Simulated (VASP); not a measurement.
# BaS (Fm-3m) in VASP: notebook

The runs below take BaS through single point, relaxation of cell and atoms, with PBE.

Everything below comes from runs of VASP 6.6.1. Logs are shortened: lines on timing, memory, paths and dates and some standing lists are left out, and cuts for length are marked.

### Step 1. The cell of the first run

The structure is cubic, space group Fm-3m (No. 225). Conventional cell: a = 6.429 Å, b = 6.429 Å, c = 6.429 Å, α = 90.00°, β = 90.00°, γ = 90.00°. Within 4.2 Å of Ba (site symmetry m-3m) lie 6 S at 3.21 Å. S (site symmetry m-3m) has 6 Ba at 3.21 Å within 4.2 Å.

### Step 2. Single point, PBE

File INCAR:

```
PREC = Accurate ; ENCUT = 500
EDIFF = 1E-6 ; ISMEAR = 0
SIGMA = 0.02 ; LREAL = F
LASPH = T ; NELM = 120
ALGO = Normal ; ISIF = 2
LWAVE = F ; LCHARG = F
GGA = PE ; NBANDS = 15
GGA_COMPAT = F
```

File KPOINTS:

```
regular mesh
0
Gamma
  8 8 8
```

File POSCAR:

```
BaS
1.0
    0.0000000000      3.2142589543      3.2142589543
    3.2142589543      0.0000000000      3.2142589543
    3.2142589543      3.2142589543      0.0000000000
Ba S
1 1
Direct
    0.0000000000      0.0000000000      0.0000000000
    0.5000000000      0.5000000000      0.5000000000
```

Potentials or basis: VASP PAW PBE potentials, release 64 (Ba_sv, S).

Launch:

```
cat potpaw_PBE.64/Ba_sv/POTCAR potpaw_PBE.64/S/POTCAR > POTCAR
mpirun -np 1 vasp_std > vasp.out
```

OUTCAR:

```text
PREC = Accurate
   ENCUT = 500
   EDIFF = 1E-6
   ISMEAR = 0
   LREAL = F
   LASPH = T
   NELM = 120
   ISIF = 2
   GGA = PE

 ion  position               nearest neighbor table
   1  0.000  0.000  0.000-   2 3.21   2 3.21   2 3.21   2 3.21   2 3.21   2 3.21
   2  0.500  0.500  0.500-   1 3.21   1 3.21   1 3.21   1 3.21   1 3.21   1 3.21

  LATTYP: Found a face centered cubic cell.
 ALAT       =     6.4285179086

  Lattice vectors:

 A1 = (   0.0000000000,   3.2142589543,   3.2142589543)
 A2 = (   3.2142589543,   0.0000000000,   3.2142589543)
 A3 = (   3.2142589543,   3.2142589543,   0.0000000000)

Analysis of symmetry for initial positions (statically):
=====================================================================
 Subroutine PRICEL returns:
 Original cell was already a primitive cell.

 Routine SETGRP: Setting up the symmetry group for a
 face centered cubic supercell.

 Subroutine GETGRP returns: Found 48 space group operations
 (whereof 48 operations were pure point group operations)
 out of a pool of 48 trial point group operations.

The static configuration has the point symmetry O_h .

Analysis of symmetry for dynamics (positions and initial velocities):
=====================================================================
 Subroutine PRICEL returns:
 Original cell was already a primitive cell.

 Routine SETGRP: Setting up the symmetry group for a
 face centered cubic supercell.

 Subroutine GETGRP returns: Found 48 space group operations
 (whereof 48 operations were pure point group operations)
 out of a pool of 48 trial point group operations.

The dynamic configuration has the point symmetry O_h .

 Subroutine INISYM returns: Found 48 space group operations
 (whereof 48 operations are pure point group operations),
 and found     1 'primitive' translations

----------------------------------------------------------------------------------------

                                     Primitive cell

  volume of cell :      66.4160

  direct lattice vectors                    reciprocal lattice vectors
     0.000000000  3.214258954  3.214258954    -0.155556851  0.155556851  0.155556851
     3.214258954  0.000000000  3.214258954     0.155556851 -0.155556851  0.155556851
     3.214258954  3.214258954  0.000000000     0.155556851  0.155556851 -0.155556851

  length of vectors
     4.545648606  4.545648606  4.545648606     0.269432369  0.269432369  0.269432369

  position of ions in fractional coordinates (direct lattice)
     0.000000000  0.000000000  0.000000000
     0.500000000  0.500000000  0.500000000
[... 89 lines left out ...]
   NUPDOWN=      -1.0000    fix difference up-down
   EMIN   =  10.00;   EMAX   =-10.00  energy-range for DOS
   EFERMI =   0.00;   METHOD = LEGACY
   ISMEAR =     0;   SIGMA  =   0.02  broadening in eV -4-tet -1-fermi 0-gaus
   EFERMI_NEDOS =   21; number of points for ismear=-14 and -15
   IALGO  =     38    algorithm
   IMIX   =      4    mixing-type and parameters
     AMIX     =   0.40;   BMIX     =  1.00
     AMIX_MAG =   1.60;   BMIX_MAG =  1.00
  volume/ion in A,a.u.               =      33.21       224.10
  Fermi-wavevector in a.u.,A,eV,Ry     =   1.018648  1.924965 14.117989  1.037643
  Thomas-Fermi vector in A             =   2.152117
   LORBIT       =      0    0 simple, 1 ext, 2 COOP (PROOUT), +10 PAW based schemes
   GGA     = PE    functional components
   LHFCALC =     F    Hartree Fock is set to
   AEXX    =    0.0000 exact exchange contribution
   IVDW    =     0    specifies the selected vdW correction
   LEPSILON=     F    determine dielectric tensor
   LRPA    =     F    only Hartree local field effects (RPA)
 non-spin polarized calculation
 Gauss-broadening in eV      SIGMA  =   0.02
  energy-cutoff  :      500.00
  volume of cell :       66.42
 maximum number of plane-waves:      1708
 NGX is ok and might be reduce to    36
   NGX = 17   NGY = 17   NGZ = 17

 number of electron      16.0000002 magnetization

 Free energy of the ion-electron system (eV)
  ---------------------------------------------------
  ext. energy  EPLUGINS =         0.00000000
  ---------------------------------------------------
  free energy    TOTEN  =       -10.19247102 eV

  energy without entropy =      -10.19247102  energy(sigma->0) =      -10.19247102

 E-fermi :   1.5359     XC(G=0):  -8.5464

 val. band max:        1.3552510848   @ k =   0.0000   0.0000   0.0000
 cond. band min:       3.4938956503   @ k =   0.5000   0.5000   0.0000
 fundamental gap:      2.1386445656
 Fermi energy:         1.5359202859

 k-point     1 :       0.0000    0.0000    0.0000
  band No.  band energies     occupation
      1     -24.7808      2.00000
      2      -9.8381      2.00000
      3      -9.8381      2.00000
      4      -9.8381      2.00000
      5      -8.9759      2.00000
      6       1.3553      2.00000
      7       1.3553      2.00000
      8       1.3553      2.00000
      9       4.8614      0.00000
     10       5.2207      0.00000
     11       5.2207      0.00000
     12       5.2207      0.00000
     13       6.1265      0.00000
     14       6.1265      0.00000
[... 401 lines left out ...]
      2     -10.6933      2.00000
      3     -10.0186      2.00000
      4      -9.9356      2.00000
      5      -8.1037      2.00000
      6      -0.0983      2.00000
      7       0.5129      2.00000
      8       0.5827      2.00000
      9       6.0156      0.00000
     10       6.1882      0.00000
     11       7.9307      0.00000
     12       8.1359      0.00000
     13       9.0913      0.00000
     14      10.0112      0.00000
     15      10.6333      0.00000

 [... further k-points ...]

------------------------ aborting loop because EDIFF is reached ----------------------------------------

  FORCE on cell =-STRESS in cart. coord.  units (eV):
  Direction    XX          YY          ZZ          XY          YZ          ZX
  --------------------------------------------------------------------------------------
  -------------------------------------------------------------------------------------
  Total        0.2260054      0.2260054      0.2260054     -0.0000000     -0.0000000     -0.0000000
  in kB        5.4520112      5.4520112      5.4520112     -0.0000000     -0.0000000     -0.0000000
  external PRESSURE =       5.4520112 kB  Pullay stress =       0.0000000 kB

 VOLUME and BASIS-vectors are now :
 -----------------------------------------------------------------------------
  energy-cutoff  :      500.00
  volume of cell :       66.42
      direct lattice vectors                 reciprocal lattice vectors
     0.000000000  3.214258954  3.214258954    -0.155556851  0.155556851  0.155556851
     3.214258954  0.000000000  3.214258954     0.155556851 -0.155556851  0.155556851
     3.214258954  3.214258954  0.000000000     0.155556851  0.155556851 -0.155556851

 POSITION                                       TOTAL-FORCE (eV/Angst)
 -----------------------------------------------------------------------------------
      0.00000      0.00000      0.00000         0.000000      0.000000     -0.000000
      3.21426      3.21426      3.21426        -0.000000     -0.000000      0.000000
 -----------------------------------------------------------------------------------
    total drift:                                0.000000      0.000000      0.000000

  FREE ENERGIE OF THE ION-ELECTRON SYSTEM (eV)
  ---------------------------------------------------
  free  energy   TOTEN  =       -10.1924710248 eV

  energy  without entropy=      -10.1924710248  energy(sigma->0) =      -10.19247102
```

OSZICAR:

```text
N       E                     dE             d eps       ncg     rms          rms(c)
DAV:   1     0.822108037786E+02    0.82211E+02   -0.66531E+03   870   0.895E+02
DAV:   2    -0.575824164119E+01   -0.87969E+02   -0.79582E+02  1211   0.164E+02
DAV:   3    -0.105828548042E+02   -0.48246E+01   -0.47907E+01  1172   0.413E+01
DAV:   4    -0.106781116649E+02   -0.95257E-01   -0.95222E-01  1154   0.583E+00
DAV:   5    -0.106803303331E+02   -0.22187E-02   -0.22186E-02  1177   0.713E-01    0.470E+00
DAV:   6    -0.101740455545E+02    0.50628E+00   -0.69337E-01  1024   0.499E+00    0.321E+00
DAV:   7    -0.101768300115E+02   -0.27845E-02   -0.18755E-01  1095   0.241E+00    0.210E+00
DAV:   8    -0.101908886553E+02   -0.14059E-01   -0.24743E-02   989   0.111E+00    0.198E-01
DAV:   9    -0.101915006028E+02   -0.61195E-03   -0.33181E-03  1129   0.416E-01    0.160E-01
DAV:  10    -0.101923683958E+02   -0.86779E-03   -0.99421E-04   912   0.205E-01    0.407E-02
DAV:  11    -0.101924677980E+02   -0.99402E-04   -0.12767E-04  1087   0.671E-02    0.135E-02
DAV:  12    -0.101924711107E+02   -0.33126E-05   -0.70113E-06   975   0.174E-02    0.286E-03
DAV:  13    -0.101924710248E+02    0.85804E-07   -0.32222E-07   883   0.384E-03
   1 F= -.10192471E+02 E0= -.10192471E+02  d E =-.240084E-39
```

stdout:

```text
POSCAR found type information on POSCAR BaS
 POSCAR found :  2 types and       2 ions
 scaLAPACK will be used
 LDA part: xc-table for (Slater+PW92), standard interpolation
 POSCAR, INCAR and KPOINTS ok, starting setup
 FFT: planning ... GRIDC
 FFT: planning ... GRID_SOFT
 FFT: planning ... GRID
 WAVECAR not read
 entering main loop
```

It took 19 s on 1 thread of Intel Xeon Platinum 8488C (Sapphire Rapids), shared host; peak memory 0.21 GiB.

Results:

```yaml
Free_energy: -10.1925 eV
Pressure: 0.5 GPa
Band_gap_on_the_k_mesh: 2.14 eV (least direct gap 2.29 eV)
```

Caveat: spin-orbit coupling is left out, which moves the levels of the heavy elements. A k mesh can miss the band edges.

### Step 3. Single point, PBE

File INCAR:

```
SYSTEM = BaS
PREC = Accurate
ENCUT = 500
EDIFF = 1E-6
ISMEAR = 0
SIGMA = 0.02
LREAL = .FALSE.
LASPH = .TRUE.
NELM = 120
ALGO = Normal
ISIF = 2
LWAVE = .FALSE.
LCHARG = .FALSE.
GGA = PE
NBANDS = 15
GGA_COMPAT = .FALSE.
```

File KPOINTS:

```
regular mesh
0
G
  8 8 8
  0 0 0
```

POSCAR is that of step 2.

Potentials or basis: VASP PAW PBE potentials, release 64 (Ba_sv, S).

Launch:

```
cat potpaw_PBE.64/Ba_sv/POTCAR potpaw_PBE.64/S/POTCAR > POTCAR
mpirun -np 1 vasp_std > vasp.out
```

Wall time 22 s (1 thread of Intel Xeon Platinum 8488C (Sapphire Rapids), shared host); peak memory 0.21 GiB.

Results (log left out):

* Free energy: -10.1925 eV
* Pressure: 0.5 GPa
* Band gap on the k mesh: 2.14 eV (least direct gap 2.29 eV)

Levels at points of the mesh, in eV from the valence-band top:
| k point | band 5 | band 6 | band 7 | band 8 | band 9 | band 10 | band 11 | band 12 |
| --- | --- | --- | --- | --- | --- | --- | --- | --- |
| (0.00, 0.00, 0.00) | -10.33 | 0.00 | 0.00 | 0.00 | 3.51 | 3.87 | 3.87 | 3.87 |
| (0.50, 0.00, 0.00) | -9.18 | -1.89 | -1.05 | -1.05 | 5.48 | 5.63 | 6.23 | 6.23 |
| (0.50, 0.50, 0.00) | -10.24 | -0.54 | -0.15 | -0.15 | 2.14 | 5.88 | 5.91 | 7.39 |

Caveat: spin-orbit coupling is left out, which moves the levels of the heavy elements.

### Step 4. Relaxation of cell and atoms, PBE

This run uses another cell than the first one, of 33.56 Å³/atom.

File INCAR:

```
SYSTEM = BaS
ALGO = Normal
EDIFF = 1E-7
EDIFFG = -0.005
ENCUT = 500
GGA = PE
GGA_COMPAT = .False.
IBRION = 2
ISIF = 3
ISMEAR = 0
LASPH = .True.
LCHARG = .False.
LREAL = .False.
LWAVE = .False.
NELM = 120
NELMIN = 4
NSW = 100
PREC = Accurate
SIGMA = 0.02
```

File KPOINTS:

```
k-points
0
Gamma
  8 8 8
  0 0 0
```

File POSCAR:

```
BaS
1.0
    0.0000000000      3.2256756180      3.2256756180
    3.2256756180      0.0000000000      3.2256756180
    3.2256756180      3.2256756180      0.0000000000
Ba S
1 1
Direct
    0.0000000000      0.0000000000      0.0000000000
    0.5000000000      0.5000000000      0.5000000000
```

Launch:

```
cat potpaw_PBE.64/Ba_sv/POTCAR potpaw_PBE.64/S/POTCAR > POTCAR
mpirun -np 1 vasp_std > vasp.out
```

Run time: 37 s. Hardware: 1 thread of Intel Xeon Platinum 8488C (Sapphire Rapids), shared host; peak memory 0.21 GiB.

The run converged. Its results:

- Free energy: -10.1940 eV
- Relaxed volume: 33.64 Å³/atom
- Relaxed cell: a = 4.565 Å, b = 4.565 Å, c = 4.565 Å, α = 60.00°, β = 60.00°, γ = 60.00°
- Space group after relaxing (to 0.1 Å): Fm-3m (No. 225)
- Energy gained by relaxing: 0.0 meV/atom
- Ionic steps: 3
- Pressure after relaxing: 0.0 GPa
- Band gap on the k mesh: 2.16 eV (least direct gap 2.31 eV)

Final structure:
```cif
data_structure
_symmetry_space_group_name_H-M 'P 1'
_symmetry_Int_Tables_number 1
_cell_length_a 4.5651
_cell_length_b 4.5651
_cell_length_c 4.5651
_cell_angle_alpha 60.000
_cell_angle_beta 60.000
_cell_angle_gamma 60.000
_cell_volume 67.27
loop_
_atom_site_label
_atom_site_type_symbol
_atom_site_fract_x
_atom_site_fract_y
_atom_site_fract_z
_atom_site_occupancy
Ba1 Ba 0.00000 0.00000 0.00000 1
S1 S 0.50000 0.50000 0.50000 1
```

Levels at points of the mesh, in eV from the valence-band top:
| k point | band 6 | band 7 | band 8 | band 9 | band 10 | band 11 |
| --- | --- | --- | --- | --- | --- | --- |
| (0.00, 0.00, 0.00) | 0.00 | 0.00 | 0.00 | 3.45 | 3.86 | 3.86 |
| (0.50, 0.00, 0.00) | -1.87 | -1.03 | -1.03 | 5.43 | 5.59 | 6.18 |
| (0.50, 0.50, 0.00) | -0.56 | -0.15 | -0.15 | 2.16 | 5.83 | 5.85 |

Caveat: spin-orbit coupling is left out, which moves the levels of the heavy elements.
